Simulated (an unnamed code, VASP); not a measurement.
One calculation of AgCl, two programs

Contents of POSCAR:

```
AgCl
1.0
    4.1422767697      0.0000000000      0.1831199253
    0.0000000000      4.1471104063      0.0000000000
   -0.2887366063      0.0000000000      5.2365267091
Ag Cl
2 2
Direct
    0.2500548767      0.2500000000      0.2500031849
    0.7499451233      0.7500000000      0.7499968151
    0.7500376899      0.7500000000      0.2499964645
    0.2499623101      0.2500000000      0.7500035355
```

File INCAR.step1:

```
  ALGO = Normal
  EDIFF = 1E-4
  ENCUT = 520
  GGA = PE
  ISMEAR = 0
  LASPH = T
  LCHARG = F
  LREAL = F
  LWAVE = T
  NBANDS = 26
  NELM = 60
  PREC = Accurate
  SIGMA = 0.01
```

The input INCAR.step2:

```
  ALGO = Normal
  EDIFF = 1E-6
  ENCUT = 520
  ISIF = 2
  ISMEAR = 0
  ISTART = 1
  LASPH = T
  LCHARG = F
  LMIXTAU = T
  LREAL = F
  LWAVE = F
  METAGGA = R2SCAN
  NBANDS = 26
  NELM = 60
  PREC = Accurate
  SIGMA = 0.01
```

File KPOINTS:

```
k-points
0
Gamma
  6 6 6
```

Input for the unnamed code:

```yaml
crystal:
  lattice:
    - [4.1422767697, 0.0, 0.1831199253]
    - [0.0, 4.1471104063, 0.0]
    - [-0.2887366063, 0.0, 5.2365267091]
  atoms:
    - { symbol: Ag, position: [0.2500548767, 0.25, 0.2500031849] }
    - { symbol: Ag, position: [0.7499451233, 0.75, 0.7499968151] }
    - { symbol: Cl, position: [0.7500376899, 0.75, 0.2499964645] }
    - { symbol: Cl, position: [0.2499623101, 0.25, 0.7500035355] }
kpoints:
  mp_grid: { grid: [6, 6, 6] }
  band_path:
    path:
      - [0.0, 0.0, 0.0]
      - [0.5000136275, 0.4999863725, 9.82862e-05]
      - [0.5000136275, 0.4999863725, 0.5000982814]
      - [0.5000136275, 0.0, 0.5000982814]
      - [0.24988252, 0.0, 1.000049109]
      - [0.7501447351, 0.0, 0.0001474537]
      - [0.7501447351, 0.2498688992, 0.0001474537]
      - [0.24988252, 0.2498688992, 1.000049109]
    npoints: 1
hamiltonian:
  xc: r2scan
scf:
  occupations: { method: fixed }
  n_extra_bands: 5
output:
  forces: true
  stress: true
  eigenvalues: true
```

Change from the starting cell: epitaxial_xy strain +5.8%.

Alike in both runs: task single point; functional r2SCAN; k mesh 6 × 6 × 6; no spin polarisation.

|  | VASP | unnamed code |
| --- | --- | --- |
| version | VASP 6.6.1 | unnamed code |
| potentials or method | VASP PAW PBE potentials, release 64 (Ag, Cl) | plane waves, PAW |
| plane-wave cutoff (eV) | 520 | 500 |
| occupations | gaussian, width 0.01 eV | fixed |
| valence electrons in the cell | 36 | 52 |

|  | VASP | unnamed code | unnamed code less VASP |
| --- | --- | --- | --- |
| gap on the k mesh at the Fermi level (eV) | 1.21 | 1.26 | +0.050 |
| pressure (GPa) | -1.5 | -1.4 | +0.08 |
| traceless stress, the component that is largest in VASP (GPa) | 1.34 | 1.40 | +0.063 |

VASP's potentials were made for PBE, not for r2SCAN. VASP's potentials hold 36 valence electrons a cell and the unnamed code's 52, so a difference there can come from the potentials and not from the codes.

Time and hardware:

|  | unnamed code | VASP |
| --- | --- | --- |
| wall time | 14 s | not given |
| run on | 4 threads | 1 core |
| processor | Arm Neoverse N1 | Intel Xeon 6975P-C (Granite Rapids) |
| launch command | `dft run input.yaml --threads 4 --pin off --max-ram 3686MiB --backend cpu --events-out ev --progress --plain --runs-dir out` | `mpirun -np 1 vasp_std > vasp.out` |

Each time is that of a single run on a host shared with other jobs, which can slow it. A time includes anything else that the run computed. The unnamed code was a development build. These times show the scale of the cost.
